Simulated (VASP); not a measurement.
# WSeS in VASP: single point with PBEsol+D3(BJ)

Aim: the single point of WSeS with PBEsol+D3(BJ).

All numbers are computed with VASP 6.6.1; they aren't measurements. Logs are shortened: lines on timing, memory, paths and dates and some standing lists are left out, and cuts for length are marked.

### 1 The cell of the first run

The cell holds a slab with vacuum, 3 atoms: a = 3.211 Å, b = 3.211 Å, c = 24.760 Å, α = 90.00°, β = 90.00°, γ = 120.00°.

### 2 Single point, PBEsol+D3(BJ)

INCAR

```
ALGO = Normal
DIPOL = 0.5 0.5 0.624
EDIFF = 1E-6
ENCUT = 400
GGA = PS
GGA_COMPAT = F
IDIPOL = 3
ISIF = 2
ISMEAR = 0
IVDW = 12
LASPH = T
LCHARG = F
LDIPOL = T
LREAL = F
LWAVE = F
NBANDS = 20
NELM = 120
NELMDL = -8
PREC = Accurate
SIGMA = 0.04
```

KPOINTS

```
k-points
0
Gamma
  12 12 1
```

POSCAR

```
WSeS
1.0
    3.2108863890      0.0000000000      0.0000000000
   -1.6054431945      2.7807091815      0.0000000000
    0.0000000000      0.0000000000     24.7600000000
S W Se
1 1 1
Direct
    0.0000000000      0.0000000000      0.5602150179
    0.3333333333      0.6666666667      0.6217528830
    0.0000000000      0.0000000000      0.6904714211
```

Potentials or basis: VASP PAW PBE potentials, release 64 (S, W_sv, Se).

The run is started by

```bash
$ cat potpaw_PBE.64/S/POTCAR potpaw_PBE.64/W_sv/POTCAR potpaw_PBE.64/Se/POTCAR > POTCAR
$ mpirun -np 1 vasp_std > vasp.out
```

OUTCAR:

```text
EDIFF = 1E-6
   ENCUT = 400
   GGA = PS
   ISIF = 2
   ISMEAR = 0
   IVDW = 12
   LASPH = T
   LREAL = F
   NELM = 120
   NELMDL = -8
   PREC = Accurate
 IVDW          = 12

 ion  position               nearest neighbor table
   1  0.000  0.000  0.560-   2 2.40   2 2.40   2 2.40
   2  0.333  0.667  0.622-   1 2.40   1 2.40   1 2.40   3 2.52   3 2.52   3 2.52
   3  0.000  0.000  0.690-   2 2.52   2 2.52   2 2.52

  LATTYP: Found a hexagonal cell.
 ALAT       =     3.2108863890
 C/A-ratio  =     7.7112662986

  Lattice vectors:

 A1 = (   3.2108863890,   0.0000000000,   0.0000000000)
 A2 = (  -1.6054431945,   2.7807091815,   0.0000000000)
 A3 = (   0.0000000000,   0.0000000000,  24.7600000000)

Analysis of symmetry for initial positions (statically):
=====================================================================
 Subroutine PRICEL returns:
 Original cell was already a primitive cell.

 Routine SETGRP: Setting up the symmetry group for a
 hexagonal supercell.

 Subroutine GETGRP returns: Found  6 space group operations
 (whereof  6 operations were pure point group operations)
 out of a pool of 24 trial point group operations.

The static configuration has the point symmetry C_3v.

Analysis of symmetry for dynamics (positions and initial velocities):
=====================================================================
 Subroutine PRICEL returns:
 Original cell was already a primitive cell.

 Routine SETGRP: Setting up the symmetry group for a
 hexagonal supercell.

 Subroutine GETGRP returns: Found  6 space group operations
 (whereof  6 operations were pure point group operations)
 out of a pool of 24 trial point group operations.

The dynamic configuration has the point symmetry C_3v.

 Subroutine INISYM returns: Found  6 space group operations
 (whereof  6 operations are pure point group operations),
 and found     1 'primitive' translations

----------------------------------------------------------------------------------------

                                     Primitive cell

  volume of cell :     221.0707

  direct lattice vectors                    reciprocal lattice vectors
     3.210886389  0.000000000  0.000000000     0.311440481  0.179810245  0.000000000
    -1.605443195  2.780709181  0.000000000     0.000000000  0.359620491  0.000000000
     0.000000000  0.000000000 24.760000000     0.000000000  0.000000000  0.040387722
[... 84 lines left out ...]
   IBRION =     -1    ionic relax: 0-MD 1-quasi-New 2-CG
   NFREE  =      0    steps in history (QN), initial steepest desc. (CG)
   ISIF   =      2    stress and relaxation
   ISYM   =      2    0-nonsym 1-usesym 2-fastsym
   POTIM  = 0.5000    time-step for ionic-motion
   TEBEG  =    0.0;   TEEND  =   0.0 temperature during run
   PSTRESS=    0.0 pullay stress
   NELECT =      26.0000    total number of electrons
   NUPDOWN=      -1.0000    fix difference up-down
   EMIN   =  10.00;   EMAX   =-10.00  energy-range for DOS
   EFERMI =   0.00;   METHOD = LEGACY
   ISMEAR =     0;   SIGMA  =   0.04  broadening in eV -4-tet -1-fermi 0-gaus
   EFERMI_NEDOS =   21; number of points for ismear=-14 and -15
   IALGO  =     38    algorithm
   IMIX   =      4    mixing-type and parameters
     AMIX     =   0.40;   BMIX     =  1.00
     AMIX_MAG =   1.60;   BMIX_MAG =  1.00
  volume/ion in A,a.u.               =      73.69       497.29
  Fermi-wavevector in a.u.,A,eV,Ry     =   0.802088  1.515727  8.753251  0.643346
  Thomas-Fermi vector in A             =   1.909699
   LORBIT       =      0    0 simple, 1 ext, 2 COOP (PROOUT), +10 PAW based schemes
   GGA     = PS    functional components
   LHFCALC =     F    Hartree Fock is set to
   AEXX    =    0.0000 exact exchange contribution
   IVDW    =    12    specifies the selected vdW correction
   LEPSILON=     F    determine dielectric tensor
   LRPA    =     F    only Hartree local field effects (RPA)
 non-spin polarized calculation
 Gauss-broadening in eV      SIGMA  =   0.04
  energy-cutoff  :      400.00
  volume of cell :      221.07
 maximum number of plane-waves:      4040
 NGX is ok and might be reduce to    24
   NGX = 11   NGY = 11   NGZ = 81

 dipolmoment           0.000000      0.000000      0.000020 electrons x Angstroem

 number of electron      26.0000003 magnetization

 dipolmoment           0.000000      0.000000     -0.033511 electrons x Angstroem

 Free energy of the ion-electron system (eV)
  ---------------------------------------------------
  ext. energy  EPLUGINS =         0.00000000
  ---------------------------------------------------
  free energy    TOTEN  =       -24.21168369 eV

  energy without entropy =      -24.21168369  energy(sigma->0) =      -24.21168369

 E-fermi :  -2.1331     XC(G=0):  -3.2144

 val. band max:       -2.4536175433   @ k =   0.3333   0.3333   0.0000
 cond. band min:      -0.6529150954   @ k =   0.3333   0.3333   0.0000
 fundamental gap:      1.8007024478
 Fermi energy:        -2.1330940499

 k-point     1 :       0.0000    0.0000    0.0000
  band No.  band energies     occupation
      1     -76.3388      2.00000
      2     -40.6122      2.00000
      3     -40.4430      2.00000
      4     -40.4430      2.00000
      5     -17.3764      2.00000
      6     -15.7866      2.00000
[... 426 lines left out ...]
     19       4.4380      0.00000
     20       6.7350      0.00000

------------------------ aborting loop because EDIFF is reached ----------------------------------------

 vacuum level on the upper side and lower side of the slab       (xc-potential included)        -0.341         0.323

 Edisp (eV)   -0.80368

 E8    (eV) :    -0.5517

  FORCE on cell =-STRESS in cart. coord.  units (eV):
  Direction    XX          YY          ZZ          XY          YZ          ZX
  --------------------------------------------------------------------------------------
  -------------------------------------------------------------------------------------
  Total      -0.71817    -0.71817     0.28329     0.00000    -0.00000     0.00000
  in kB      -5.20481    -5.20481     2.05313     0.00000    -0.00000     0.00000
  external pressure =       -2.79 kB  Pullay stress =        0.00 kB

 VOLUME and BASIS-vectors are now :
 -----------------------------------------------------------------------------
  energy-cutoff  :      400.00
  volume of cell :      221.07
      direct lattice vectors                 reciprocal lattice vectors
     3.210886389  0.000000000  0.000000000     0.311440481  0.179810245  0.000000000
    -1.605443195  2.780709181  0.000000000     0.000000000  0.359620491  0.000000000
     0.000000000  0.000000000 24.760000000     0.000000000  0.000000000  0.040387722

 POSITION                                       TOTAL-FORCE (eV/Angst)
 -----------------------------------------------------------------------------------
      0.00000      0.00000     13.87092         0.000000     -0.000000     -0.122753
     -0.00000      1.85381     15.39460        -0.000000      0.000000      0.048731
      0.00000      0.00000     17.09607         0.000000     -0.000000      0.074022
 -----------------------------------------------------------------------------------
    total drift:                                0.000000     -0.000000     -0.000035

  FREE ENERGIE OF THE ION-ELECTRON SYSTEM (eV)
  ---------------------------------------------------
  free  energy   TOTEN  =       -25.0153596368 eV

  energy  without entropy=      -25.0153596368  energy(sigma->0) =      -25.01535964

 vacuum level on the upper side and lower side of the slab         2.607         3.303
```

OSZICAR:

```text
N       E                     dE             d eps       ncg     rms          rms(c)
DAV:   1     0.161176628743E+03    0.16118E+03   -0.11955E+04   912   0.828E+02
DAV:   2    -0.115798444595E+02   -0.17276E+03   -0.16799E+03  1052   0.215E+02
DAV:   3    -0.251472359873E+02   -0.13567E+02   -0.13484E+02  1020   0.607E+01
[... 19 lines left out ...]
DAV:  23    -0.242116730085E+02   -0.86853E-05   -0.21336E-07   788   0.218E-03    0.702E-04
DAV:  24    -0.242116805458E+02   -0.75373E-05   -0.20014E-07   696   0.122E-03    0.683E-04
DAV:  25    -0.242116824103E+02   -0.18645E-05   -0.33416E-08   684   0.560E-04    0.303E-04
DAV:  26    -0.242116835376E+02   -0.11273E-05   -0.35641E-08   624   0.444E-04    0.139E-04
DAV:  27    -0.242116836896E+02   -0.15202E-06   -0.23515E-09   576   0.171E-04
   1 F= -.25015360E+02 E0= -.25015360E+02  d E =-.407654E-31
```

Wall time 2.4 min (1 thread of Intel Xeon 8481C, shared host); peak memory 0.33 GiB.

Results:

```
Free energy                : -25.0154 eV
Largest force              : 0.123 eV/Å
Band gap on the k mesh     : 1.80 eV
Dispersion energy per atom : -0.268 eV
```

Forces on the atoms (eV/Å):
```
S    0.000  0.000 -0.123
W    0.000  0.000  0.049
Se   0.000  0.000  0.074
```

Levels at points of the mesh, in eV from the valence-band top:
```csv
k point,band 9,band 10,band 11,band 12,band 13,band 14,band 15,band 16,band 17,band 18
"(0.00, 0.00, 0.00)",-2.73,-2.27,-1.25,-1.25,-0.10,3.05,3.05,3.33,3.33,4.57
"(0.50, 0.00, 0.00)",-4.33,-3.26,-2.14,-0.95,-0.93,2.78,3.09,3.93,4.76,4.91
```

Caveat: the PAW data sets were made with another functional, which shifts forces and pressure a little; spin-orbit coupling is left out, which moves the levels of the heavy elements.
